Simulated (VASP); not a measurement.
# RaSi2 in VASP: further runs

RaSi2 is run at these levels: PBEsol; tasks: single point.

All numbers are computed with VASP 6.6.1; they aren't measurements. Logs are shortened: lines on timing, memory, paths and dates and some standing lists are left out, and cuts for length are marked.

## 1. The cell of the first run

The structure is cubic, space group Fm-3m (No. 225). The conventional cell has a = 7.449 Å, b = 7.449 Å, c = 7.449 Å, α = 90.00°, β = 90.00°, γ = 90.00°. Within 4.2 Å of Ra (site symmetry m-3m) lie 8 Si at 3.23 Å. Within 4.2 Å of Si (site symmetry -43m) lie 4 Ra at 3.23 Å and 6 Si at 3.72 Å.

## 2. Single point, PBEsol (34.44 Å³/atom)

File INCAR:

```
SYSTEM = RaSi2
PREC = Accurate
ENCUT = 500
EDIFF = 1E-6
ISMEAR = 0
SIGMA = 0.05
LREAL = .False.
LASPH = .True.
NELM = 120
ALGO = Normal
ISIF = 2
LWAVE = .False.
LCHARG = .False.
GGA = PS
NBANDS = 16
GGA_COMPAT = .False.
```

File KPOINTS:

```
Automatic mesh
0
Gamma
  8 8 8
  0 0 0
```

File POSCAR:

```
RaSi2
1.0
    0.0000000000      3.7243664241      3.7243664241
    3.7243664241      0.0000000000      3.7243664241
    3.7243664241      3.7243664241      0.0000000000
Ra Si
1 2
Direct
    0.0000000000      0.0000000000      0.0000000000
    0.2500000000      0.2500000000      0.2500000000
    0.7500000000      0.7500000000      0.7500000000
```

Potentials or basis: VASP PAW PBE potentials, release 64 (Ra_sv, Si).

Launch:

```sh
$ cat potpaw_PBE.64/Ra_sv/POTCAR potpaw_PBE.64/Si/POTCAR > POTCAR
$ mpirun -np 1 vasp_std > vasp.out
```

OUTCAR:

```text
SYSTEM = RaSi2
   PREC = Accurate
   ENCUT = 500
   EDIFF = 1E-6
   ISMEAR = 0
   LREAL = .False.
   LASPH = .True.
   NELM = 120
   ISIF = 2
   GGA = PS

 ion  position               nearest neighbor table
   1  0.000  0.000  0.000-   2 3.23   3 3.23   3 3.23   3 3.23   3 3.23   2 3.23   2 3.23   2 3.23

   2  0.250  0.250  0.250-   1 3.23   1 3.23   1 3.23   1 3.23
   3  0.750  0.750  0.750-   1 3.23   1 3.23   1 3.23   1 3.23

  LATTYP: Found a face centered cubic cell.
 ALAT       =     7.4487328482

  Lattice vectors:

 A1 = (   0.0000000000,   3.7243664241,   3.7243664241)
 A2 = (   3.7243664241,   0.0000000000,   3.7243664241)
 A3 = (   3.7243664241,   3.7243664241,   0.0000000000)

Analysis of symmetry for initial positions (statically):
=====================================================================
 Subroutine PRICEL returns:
 Original cell was already a primitive cell.

 Routine SETGRP: Setting up the symmetry group for a
 face centered cubic supercell.

 Subroutine GETGRP returns: Found 48 space group operations
 (whereof 48 operations were pure point group operations)
 out of a pool of 48 trial point group operations.

The static configuration has the point symmetry O_h .

Analysis of symmetry for dynamics (positions and initial velocities):
=====================================================================
 Subroutine PRICEL returns:
 Original cell was already a primitive cell.

 Routine SETGRP: Setting up the symmetry group for a
 face centered cubic supercell.

 Subroutine GETGRP returns: Found 48 space group operations
 (whereof 48 operations were pure point group operations)
 out of a pool of 48 trial point group operations.

The dynamic configuration has the point symmetry O_h .

 Subroutine INISYM returns: Found 48 space group operations
 (whereof 48 operations are pure point group operations),
 and found     1 'primitive' translations

----------------------------------------------------------------------------------------

                                     Primitive cell

  volume of cell :     103.3207

  direct lattice vectors                    reciprocal lattice vectors
     0.000000000  3.724366424  3.724366424    -0.134251022  0.134251022  0.134251022
     3.724366424  0.000000000  3.724366424     0.134251022 -0.134251022  0.134251022
     3.724366424  3.724366424  0.000000000     0.134251022  0.134251022 -0.134251022

  length of vectors
     5.267049508  5.267049508  5.267049508     0.232529592  0.232529592  0.232529592

  position of ions in fractional coordinates (direct lattice)
     0.000000000  0.000000000  0.000000000
[... 80 lines left out ...]
   EDIFF  = 0.1E-05   stopping-criterion for ELM
   LREAL  =      F    real-space projection
   EDIFFG = 0.1E-04   stopping-criterion for IOM
   NSW    =      0    number of steps for IOM
   IBRION =     -1    ionic relax: 0-MD 1-quasi-New 2-CG
   NFREE  =      0    steps in history (QN), initial steepest desc. (CG)
   ISIF   =      2    stress and relaxation
   ISYM   =      2    0-nonsym 1-usesym 2-fastsym
   POTIM  = 0.5000    time-step for ionic-motion
   TEBEG  =    0.0;   TEEND  =   0.0 temperature during run
   PSTRESS=    0.0 pullay stress
   NELECT =      18.0000    total number of electrons
   NUPDOWN=      -1.0000    fix difference up-down
   EMIN   =  10.00;   EMAX   =-10.00  energy-range for DOS
[... 5 lines left out ...]
     AMIX     =   0.40;   BMIX     =  1.00
     AMIX_MAG =   1.60;   BMIX_MAG =  1.00
  volume/ion in A,a.u.               =      34.44       232.41
  Fermi-wavevector in a.u.,A,eV,Ry     =   0.914331  1.727834 11.374477  0.836000
  Thomas-Fermi vector in A             =   2.038945
   LORBIT       =      0    0 simple, 1 ext, 2 COOP (PROOUT), +10 PAW based schemes
   GGA     = PS    functional components
   LHFCALC =     F    Hartree Fock is set to
   AEXX    =    0.0000 exact exchange contribution
   IVDW    =     0    specifies the selected vdW correction
   LEPSILON=     F    determine dielectric tensor
   LRPA    =     F    only Hartree local field effects (RPA)
 non-spin polarized calculation
 Gauss-broadening in eV      SIGMA  =   0.05
  energy-cutoff  :      500.00
  volume of cell :      103.32
 maximum number of plane-waves:      2685
 NGX is ok and might be reduce to    40
   NGX = 19   NGY = 19   NGZ = 19

 number of electron      17.9999998 magnetization

 Free energy of the ion-electron system (eV)
  ---------------------------------------------------
  ext. energy  EPLUGINS =         0.00000000
  ---------------------------------------------------
  free energy    TOTEN  =       -10.30026232 eV

  energy without entropy =      -10.29619333  energy(sigma->0) =      -10.29822783

 E-fermi :   2.9911     XC(G=0):  -8.6981

 val. band max:        2.9873225521   @ k =  -0.2500   0.1250   0.0000
 cond. band min:       2.9975602955   @ k =   0.5000   0.0000   0.0000
 fundamental gap:      0.0102377434
 Fermi energy:         2.9911122255

 k-point     1 :       0.0000    0.0000    0.0000
  band No.  band energies     occupation
      1     -25.8615      2.00000
      2      -7.8156      2.00000
      3      -7.8156      2.00000
      4      -7.8156      2.00000
      5      -4.8444      2.00000
      6      -2.1814      2.00000
[... 433 lines left out ...]
      3      -8.0613      2.00000
      4      -7.9114      2.00000
      5      -3.3964      2.00000
      6      -2.6939      2.00000
[... 8 lines left out ...]
     15       8.8944      0.00000
     16       9.0542      0.00000

 [... further k-points ...]

------------------------ aborting loop because EDIFF is reached ----------------------------------------

  FORCE on cell =-STRESS in cart. coord.  units (eV):
  Direction    XX          YY          ZZ          XY          YZ          ZX
  --------------------------------------------------------------------------------------
  -------------------------------------------------------------------------------------
  Total       -0.6753072     -0.6753072     -0.6753072      0.0000000     -0.0000000      0.0000000
  in kB      -10.4718820    -10.4718820    -10.4718820      0.0000000     -0.0000000      0.0000000
  external PRESSURE =     -10.4718820 kB  Pullay stress =       0.0000000 kB

 VOLUME and BASIS-vectors are now :
 -----------------------------------------------------------------------------
  energy-cutoff  :      500.00
  volume of cell :      103.32
      direct lattice vectors                 reciprocal lattice vectors
     0.000000000  3.724366424  3.724366424    -0.134251022  0.134251022  0.134251022
     3.724366424  0.000000000  3.724366424     0.134251022 -0.134251022  0.134251022
     3.724366424  3.724366424  0.000000000     0.134251022  0.134251022 -0.134251022

 POSITION                                       TOTAL-FORCE (eV/Angst)
 -----------------------------------------------------------------------------------
      0.00000      0.00000      0.00000        -0.000000     -0.000000     -0.000000
      1.86218      1.86218      1.86218        -0.000000     -0.000000     -0.000000
      5.58655      5.58655      5.58655         0.000000      0.000000      0.000000
 -----------------------------------------------------------------------------------
    total drift:                               -0.000000      0.000000      0.000000

  FREE ENERGIE OF THE ION-ELECTRON SYSTEM (eV)
  ---------------------------------------------------
  free  energy   TOTEN  =       -10.3002623233 eV

  energy  without entropy=      -10.2961933341  energy(sigma->0) =      -10.29822783
```

It took 78 s on 1 thread of Intel Xeon 8259CL, shared host; peak memory 0.28 GiB.

What came out:

```
Free energy            : -10.3003 eV
Pressure               : -1.0 GPa
Band gap on the k mesh : zero (bands 9 and 10 overlap by 0.36 eV)
```

Levels at points of the mesh, in eV from the Fermi level:
| k point | band 6 | band 7 | band 8 | band 9 | band 10 | band 11 | band 12 | band 13 |
| --- | --- | --- | --- | --- | --- | --- | --- | --- |
| (0.00, 0.00, 0.00) | -5.17 | -1.66 | -1.66 | -1.66 | 1.83 | 1.83 | 1.83 | 2.93 |
| (0.50, 0.00, 0.00) | -5.46 | -1.02 | -1.02 | 0.01 | 0.18 | 0.78 | 0.78 | 3.97 |
| (0.50, 0.50, 0.00) | -5.51 | -2.62 | -0.31 | -0.31 | 1.37 | 1.37 | 2.52 | 2.66 |

Caveat: the PAW data sets were made with another functional, which shifts forces and pressure a little; spin-orbit coupling is left out, which moves the levels of the heavy elements.

## 3. Single point, PBEsol (atom 1 (Ra) moved 0.02 Å along z)

File INCAR:

```
SYSTEM = RaSi2
  ALGO = Normal
  EDIFF = 1E-6
  ENCUT = 500
  GGA = PS
  GGA_COMPAT = .FALSE.
  ISIF = 2
  ISMEAR = 0
  LASPH = .TRUE.
  LCHARG = .TRUE.
  LELF = .TRUE.
  LREAL = .FALSE.
  LVHAR = .TRUE.
  LWAVE = .FALSE.
  NBANDS = 16
  NELM = 120
  PREC = Accurate
  SIGMA = 0.05
```

File KPOINTS:

```
k-points
0
G
  8 8 8
  0 0 0
```

File POSCAR:

```
RaSi2
1.0
    0.0000000000      3.6759925536      3.6759925536
    3.6759925536      0.0000000000      3.6759925536
    3.6759925536      3.6759925536      0.0000000000
Ra Si
1 2
Direct
    0.0027203537      0.0027203537     -0.0027203537
    0.2500000000      0.2500000000      0.2500000000
    0.7500000000      0.7500000000      0.7500000000
```

Potentials or basis: VASP PAW PBE potentials, release 64 (Ra_sv, Si).

Launch:

```sh
$ cat potpaw_PBE.64/Ra_sv/POTCAR potpaw_PBE.64/Si/POTCAR > POTCAR
$ mpirun -np 1 vasp_std > vasp.out
```

It took 2.4 min on 1 thread of Intel Xeon 8259CL, shared host; peak memory 0.32 GiB.

It converged, with:

```
Free energy            : -10.3120 eV
Pressure               : 0.0 GPa
Largest force          : 0.125 eV/Å
Band gap on the k mesh : zero (bands 9 and 10 overlap by 0.40 eV)
```

Forces on the atoms (eV/Å):
```
Ra   0.000  0.000 -0.125
Si   0.000  0.000  0.062
Si   0.000  0.000  0.062
```

Levels at points of the mesh, in eV from the Fermi level:
```tsv
k point	band 7	band 8	band 9	band 10	band 11	band 12
(0.00, 0.00, 0.00)	-1.75	-1.75	-1.75	1.87	1.88	1.88
(0.50, 0.00, 0.00)	-1.10	-1.10	0.06	0.19	0.83	0.83
(0.50, 0.50, 0.00)	-2.72	-0.28	-0.28	1.41	1.41	2.62
(0.00, 0.50, 0.50)	-2.72	-0.28	-0.28	1.41	1.41	2.62
```

Caveat: the cell differs from its parent crystal (atom 1 (Ra) moved 0.02 Å along z); the PAW data sets were made with another functional, which shifts forces and pressure a little; spin-orbit coupling is left out, which moves the levels of the heavy elements.

The gap in the log of VASP goes by the Fermi energy; the results here count the filled bands.